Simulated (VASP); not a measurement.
# SbAs in VASP: a series of runs

The runs below take SbAs through single point, with PBE+D3(BJ).

Everything below comes from runs of VASP 6.6.1. Logs are shortened: lines on timing, memory, paths and dates and some standing lists are left out, and cuts for length are marked.

## Step 1: The cell of the first run

The cell holds a slab with vacuum, 2 atoms: a = 3.824 Å, b = 3.824 Å, c = 20.539 Å, α = 90.00°, β = 90.00°, γ = 120.00°.

## Step 2: Single point, PBE+D3(BJ)

The input, INCAR:

```
PREC = Accurate ; ENCUT = 400
EDIFF = 1E-6 ; ISMEAR = 0
SIGMA = 0.05 ; LREAL = F
LASPH = T ; NELM = 120
ALGO = Normal ; ISIF = 2
LWAVE = F ; LCHARG = T
LDIPOL = T ; IDIPOL = 3
DIPOL = 0.5 0.5 0.256 ; GGA = PE
IVDW = 12 ; LELF = T
LVHAR = T ; LVACPOTAV = T
NBANDS = 12 ; GGA_COMPAT = F
NELMDL = -8
```

The input, KPOINTS:

```
regular mesh
0
Gamma
  9 9 1
```

The input, POSCAR:

```
SbAs
1.0
    3.8235738405      0.0000000000      0.0000000000
   -1.9117869203      3.3113120791      0.0000000000
    0.0000000000      0.0000000000     20.5389611575
As Sb
1 1
Direct
    0.3333333333      0.6666666667      0.2930761947
    0.6666666667      0.3333333333      0.2190957939
```

Potentials or basis: VASP PAW PBE potentials, release 64 (As, Sb).

Command:

```
$ cat potpaw_PBE.64/As/POTCAR potpaw_PBE.64/Sb/POTCAR > POTCAR
$ mpirun -np 1 vasp_std > vasp.out
```

OUTCAR:

```text
PREC = Accurate
   ENCUT = 400
   EDIFF = 1E-6
   ISMEAR = 0
   LREAL = F
   LASPH = T
   NELM = 120
   ISIF = 2
   GGA = PE
   IVDW = 12
   NELMDL = -8
 IVDW          = 12

 ion  position               nearest neighbor table
   1  0.333  0.667  0.293-   2 2.68   2 2.68   2 2.68
   2  0.667  0.333  0.219-   1 2.68   1 2.68   1 2.68

  LATTYP: Found a hexagonal cell.
 ALAT       =     3.8235738405
 C/A-ratio  =     5.3716658849

  Lattice vectors:

 A1 = (   3.8235738405,   0.0000000000,   0.0000000000)
 A2 = (  -1.9117869203,   3.3113120791,   0.0000000000)
 A3 = (   0.0000000000,   0.0000000000,  20.5389611575)

Analysis of symmetry for initial positions (statically):
=====================================================================
 Subroutine PRICEL returns:
 Original cell was already a primitive cell.

 Routine SETGRP: Setting up the symmetry group for a
 hexagonal supercell.

 Subroutine GETGRP returns: Found  6 space group operations
 (whereof  6 operations were pure point group operations)
 out of a pool of 24 trial point group operations.

The static configuration has the point symmetry C_3v.

Analysis of symmetry for dynamics (positions and initial velocities):
=====================================================================
 Subroutine PRICEL returns:
 Original cell was already a primitive cell.

 Routine SETGRP: Setting up the symmetry group for a
 hexagonal supercell.

 Subroutine GETGRP returns: Found  6 space group operations
 (whereof  6 operations were pure point group operations)
 out of a pool of 24 trial point group operations.

The dynamic configuration has the point symmetry C_3v.

 Subroutine INISYM returns: Found  6 space group operations
 (whereof  6 operations are pure point group operations),
 and found     1 'primitive' translations

----------------------------------------------------------------------------------------

                                     Primitive cell

  volume of cell :     260.0447

  direct lattice vectors                    reciprocal lattice vectors
     3.823573840  0.000000000  0.000000000     0.261535423  0.150997547  0.000000000
    -1.911786920  3.311312079  0.000000000     0.000000000  0.301995093  0.000000000
     0.000000000  0.000000000 20.538961158     0.000000000  0.000000000  0.048687954

  length of vectors
     3.823573840  3.823573841 20.538961158     0.301995093  0.301995093  0.048687954

[... 82 lines left out ...]
   ISMEAR =     0;   SIGMA  =   0.05  broadening in eV -4-tet -1-fermi 0-gaus
   EFERMI_NEDOS =   21; number of points for ismear=-14 and -15
   IALGO  =     38    algorithm
   IMIX   =      4    mixing-type and parameters
     AMIX     =   0.40;   BMIX     =  1.00
     AMIX_MAG =   1.60;   BMIX_MAG =  1.00
  volume/ion in A,a.u.               =     130.02       877.43
  Fermi-wavevector in a.u.,A,eV,Ry     =   0.552576  1.044218  4.154408  0.305340
  Thomas-Fermi vector in A             =   1.585076
   LORBIT       =      0    0 simple, 1 ext, 2 COOP (PROOUT), +10 PAW based schemes
   GGA     = PE    functional components
   LHFCALC =     F    Hartree Fock is set to
   AEXX    =    0.0000 exact exchange contribution
   IVDW    =    12    specifies the selected vdW correction
   LEPSILON=     F    determine dielectric tensor
   LRPA    =     F    only Hartree local field effects (RPA)
 non-spin polarized calculation
 Gauss-broadening in eV      SIGMA  =   0.05
  energy-cutoff  :      400.00
  volume of cell :      260.04
 maximum number of plane-waves:      4734
 NGX is ok and might be reduce to    28
   NGX = 13   NGY = 13   NGZ = 67

 number of electron      10.0000000 magnetization

 dipolmoment           0.000000      0.000000     -0.000009 electrons x Angstroem

 number of electron       9.9999999 magnetization

 dipolmoment           0.000000      0.000000      0.023539 electrons x Angstroem

 Free energy of the ion-electron system (eV)
  ---------------------------------------------------
  ext. energy  EPLUGINS =         0.00000000
  ---------------------------------------------------
  free energy    TOTEN  =        -8.70930506 eV

  energy without entropy =       -8.70930506  energy(sigma->0) =       -8.70930506

 E-fermi :  -2.7122     XC(G=0):  -2.6177

 val. band max:       -2.9320738731   @ k =   0.0000   0.0000   0.0000
 cond. band min:      -1.5209310838   @ k =   0.3333  -0.0000   0.0000
 fundamental gap:      1.4111427893
 Fermi energy:        -2.7122158116

 k-point     1 :       0.0000    0.0000    0.0000
  band No.  band energies     occupation
      1     -15.4428      2.00000
      2      -9.7210      2.00000
      3      -3.6072      2.00000
      4      -2.9321      2.00000
      5      -2.9321      2.00000
      6      -1.1317      0.00000
      7       0.4077      0.00000
      8       0.4077      0.00000
      9       1.5269      0.00000
     10       1.9251      0.00000
     11       2.5153      0.00000
     12       3.1569      0.00000
[... 151 lines left out ...]
 k-point    12 :       0.3333    0.3333    0.0000
  band No.  band energies     occupation
      1     -12.8584      2.00000
      2     -11.4350      2.00000
      3      -6.9214      2.00000
      4      -5.0426      2.00000
      5      -4.6598      2.00000
      6      -1.3002      0.00000
      7       0.7598      0.00000
      8       1.4620      0.00000
      9       4.3683      0.00000
     10       5.0388      0.00000
     11       5.2647      0.00000
     12       5.5453      0.00000

------------------------ aborting loop because EDIFF is reached ----------------------------------------

 Edisp (eV)   -0.44967

 E8    (eV) :    -0.2147

  FORCE on cell =-STRESS in cart. coord.  units (eV):
  Direction    XX          YY          ZZ          XY          YZ          ZX
  --------------------------------------------------------------------------------------
  -------------------------------------------------------------------------------------
  Total       0.03637     0.03637     0.12084    -0.00000    -0.00000     0.00000
  in kB       0.22407     0.22407     0.74452    -0.00000    -0.00000     0.00000
  external pressure =        0.40 kB  Pullay stress =        0.00 kB

 VOLUME and BASIS-vectors are now :
 -----------------------------------------------------------------------------
  energy-cutoff  :      400.00
  volume of cell :      260.04
      direct lattice vectors                 reciprocal lattice vectors
     3.823573840  0.000000000  0.000000000     0.261535423  0.150997547  0.000000000
    -1.911786920  3.311312079  0.000000000     0.000000000  0.301995093  0.000000000
     0.000000000  0.000000000 20.538961158     0.000000000  0.000000000  0.048687954

 POSITION                                       TOTAL-FORCE (eV/Angst)
 -----------------------------------------------------------------------------------
     -0.00000      2.20754      6.01948         0.000000     -0.000000      0.085063
      1.91179      1.10377      4.50000        -0.000000      0.000000     -0.085063
 -----------------------------------------------------------------------------------
    total drift:                                0.000000     -0.000000     -0.000505

  FREE ENERGIE OF THE ION-ELECTRON SYSTEM (eV)
  ---------------------------------------------------
  free  energy   TOTEN  =        -9.1589736287 eV

  energy  without entropy=       -9.1589736287  energy(sigma->0) =       -9.15897363

 vacuum level on the upper side and lower side of the slab         2.308         1.972
```

OSZICAR:

```text
N       E                     dE             d eps       ncg     rms          rms(c)
DAV:   1     0.512209377222E+02    0.51221E+02   -0.23801E+03   288   0.430E+02
DAV:   2    -0.367820433699E+01   -0.54899E+02   -0.50815E+02   432   0.884E+01
DAV:   3    -0.871778106564E+01   -0.50396E+01   -0.50184E+01   400   0.331E+01
[... 15 lines left out ...]
DAV:  19    -0.870928756698E+01   -0.30025E-04   -0.15943E-06   348   0.491E-03    0.171E-03
DAV:  20    -0.870929978938E+01   -0.12222E-04   -0.27947E-07   348   0.182E-03    0.840E-04
DAV:  21    -0.870930267960E+01   -0.28902E-05   -0.15046E-07   352   0.109E-03    0.309E-04
DAV:  22    -0.870930426391E+01   -0.15843E-05   -0.14049E-07   348   0.958E-04    0.258E-04
DAV:  23    -0.870930505850E+01   -0.79459E-06   -0.86904E-09   280   0.275E-04
   1 F= -.91589736E+01 E0= -.91589736E+01  d E =-.279150E-11
```

Wall time 1.9 min (1 thread of Intel Xeon 8259CL, shared host); peak memory 0.32 GiB.

What came out:

```yaml
Free_energy: -9.1590 eV
Largest_force: 0.085 eV/Å
Band_gap_on_the_k_mesh: 1.41 eV, indirect (least direct gap 1.80 eV)
Dispersion_energy_per_atom: -0.225 eV
```

Forces on the atoms (eV/Å):
```
As   0.000  0.000  0.085
Sb   0.000  0.000 -0.085
```

Caveat: spin-orbit coupling is left out, which moves the levels of the heavy elements.

## Step 3: Single point, PBE+D3(BJ)

This run uses another cell than the first one, of 177.94 Å³/atom, 1.369 times its volume.

The input, INCAR:

```
PREC = Accurate ; ENCUT = 400
EDIFF = 1E-6 ; ISMEAR = 0
SIGMA = 0.1 ; LREAL = False
LASPH = True ; NELM = 120
ALGO = Normal ; ISIF = 2
LWAVE = False ; LCHARG = False
LDIPOL = True ; IDIPOL = 3
DIPOL = 0.5 0.5 0.500 ; GGA = PE
IVDW = 12 ; NBANDS = 12
GGA_COMPAT = False ; NELMDL = -8
```

The input, KPOINTS:

```
Automatic mesh
0
Gamma
  6 6 1
```

The input, POSCAR:

```
SbAs
1.0
    3.8310122378      0.0000000000      0.0000000000
   -1.9155061189      3.3177539202      0.0000000000
    0.0000000000      0.0000000000     28.0000000000
As Sb
1 1
Direct
    0.3333333333      0.6666666667      0.5270520616
    0.6666666667      0.3333333333      0.4729479384
```

Potentials or basis: VASP PAW PBE potentials, release 64 (As, Sb).

Command:

```
$ cat potpaw_PBE.64/As/POTCAR potpaw_PBE.64/Sb/POTCAR > POTCAR
$ mpirun -np 1 vasp_std > vasp.out
```

OUTCAR:

```text
PREC = Accurate
   ENCUT = 400
   EDIFF = 1E-6
   ISMEAR = 0
   LREAL = False
   LASPH = True
   NELM = 120
   ISIF = 2
   GGA = PE
   IVDW = 12
   NELMDL = -8
 IVDW          = 12

 ion  position               nearest neighbor table
   1  0.333  0.667  0.527-   2 2.68   2 2.68   2 2.68
   2  0.667  0.333  0.473-   1 2.68   1 2.68   1 2.68

  LATTYP: Found a hexagonal cell.
 ALAT       =     3.8310122378
 C/A-ratio  =     7.3087733116

  Lattice vectors:

 A1 = (   3.8310122378,   0.0000000000,   0.0000000000)
 A2 = (  -1.9155061189,   3.3177539202,   0.0000000000)
[... 284 lines left out ...]

  FORCE on cell =-STRESS in cart. coord.  units (eV):
  Direction    XX          YY          ZZ          XY          YZ          ZX
  --------------------------------------------------------------------------------------
  -------------------------------------------------------------------------------------
  Total       0.04172     0.04172     0.12612     0.00000     0.00000     0.00000
  in kB       0.18780     0.18780     0.56777     0.00000     0.00000     0.00000
  external pressure =        0.31 kB  Pullay stress =        0.00 kB

 VOLUME and BASIS-vectors are now :
 -----------------------------------------------------------------------------
  energy-cutoff  :      400.00
  volume of cell :      355.89
      direct lattice vectors                 reciprocal lattice vectors
     3.831012238  0.000000000  0.000000000     0.261027618  0.150704366  0.000000000
    -1.915506119  3.317753920  0.000000000     0.000000000  0.301408731  0.000000000
     0.000000000  0.000000000 28.000000000     0.000000000  0.000000000  0.035714286

 POSITION                                       TOTAL-FORCE (eV/Angst)
 -----------------------------------------------------------------------------------
     -0.00000      2.21184     14.75746         0.000000     -0.000000      0.087139
      1.91551      1.10592     13.24254        -0.000000      0.000000     -0.087139
 -----------------------------------------------------------------------------------
    total drift:                                0.000000      0.000000     -0.000217

  FREE ENERGIE OF THE ION-ELECTRON SYSTEM (eV)
  ---------------------------------------------------
  free  energy   TOTEN  =        -9.1393774401 eV

  energy  without entropy=       -9.1393774401  energy(sigma->0) =       -9.13937744

 vacuum level on the upper side and lower side of the slab         1.723         1.390
```

stdout:

```text
POSCAR found type information on POSCAR AsSb
 POSCAR found :  2 types and       2 ions
 scaLAPACK will be used
 LDA part: xc-table for (Slater+PW92), standard interpolation
 POSCAR, INCAR and KPOINTS ok, starting setup
 FFT: planning ... GRIDC
 FFT: planning ... GRID_SOFT
 FFT: planning ... GRID
 WAVECAR not read
 entering main loop
```

Run time: 40 s. Hardware: 1 thread of Intel Xeon 6975P-C (Granite Rapids), shared host; peak memory 0.38 GiB.

Results:

```
Free energy                : -9.1394 eV
Largest force              : 0.087 eV/Å
Band gap on the k mesh     : 1.44 eV, indirect (least direct gap 1.79 eV)
Dispersion energy per atom : -0.224 eV
```

Forces in eV/Å, atoms in the order of the input:
```
As   0.000  0.000  0.087
Sb   0.000  0.000 -0.087
```

Caveat: spin-orbit coupling is left out, which moves the levels of the heavy elements.
